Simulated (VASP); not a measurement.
CdInS2: single point with PBE

Crystal: CdInS2.

```
Cd In S
1.0
     3.82859    0.00000    0.00000
    -1.91430    3.31566    0.00000
     0.00000    0.00000    6.75773
Cd In S
1 1 2
Direct
  0.00000 0.00000 0.00000
  0.00000 0.00000 0.50000
  0.66667 0.33333 0.75797
  0.33333 0.66667 0.24203
```

| Quantity | Value |
| --- | --- |
| Program | VASP 6.6.1 |
| Task | single point |
| Functional | PBE |
| Potentials or basis | VASP PAW PBE potentials, release 64 (Cd, In_d, S) |
| Cutoff | 520 eV |
| k mesh | 6 × 6 × 3 |
| Occupations | fermi-dirac, width 0.15 eV |
| Spin | no spin polarisation |
| Dipole correction | no |
| Further INCAR settings | ALGO = Normal; EDIFF = 1e-06; NBANDS = 26 |

```yaml
Pressure: 2.2 GPa
Largest_force: 0.026 eV/Å
Band_gap_on_the_k_mesh: zero (an odd number of electrons rules out a gap without spin polarisation)
```

Forces on the atoms (eV/Å):
```
Cd   0.000  0.000  0.000
In   0.000  0.000  0.000
S    0.000  0.000 -0.026
S    0.000  0.000  0.026
```

Stress tensor (GPa, compression positive):
```
2.14 0.00 0.00
0.00 2.14 0.00
0.00 0.00 2.25
```

Levels at points of the mesh, in eV from the Fermi level:
```
           k point  band 15  band 16  band 17  band 18  band 19  band 20  band 21  band 22  band 23  band 24
(0.00, 0.00, 0.00)    -2.08    -2.08    -1.76    -1.53    -1.53     1.91     4.65     4.93     4.93     6.55
(0.50, 0.00, 0.00)    -4.62    -3.55    -3.35    -1.69     0.00     1.85     2.01     3.85     4.18     5.86
```

Run time: 22 s on 1 thread of AMD EPYC 9R45 96-Core Processor (Zen 5), with other jobs on the host, peak memory 0.17 GiB.

Caveat: spin-orbit coupling is left out, which moves the levels of the heavy elements; an odd number of electrons without spin polarisation forces a metal; a magnetic or distorted state may lie lower.
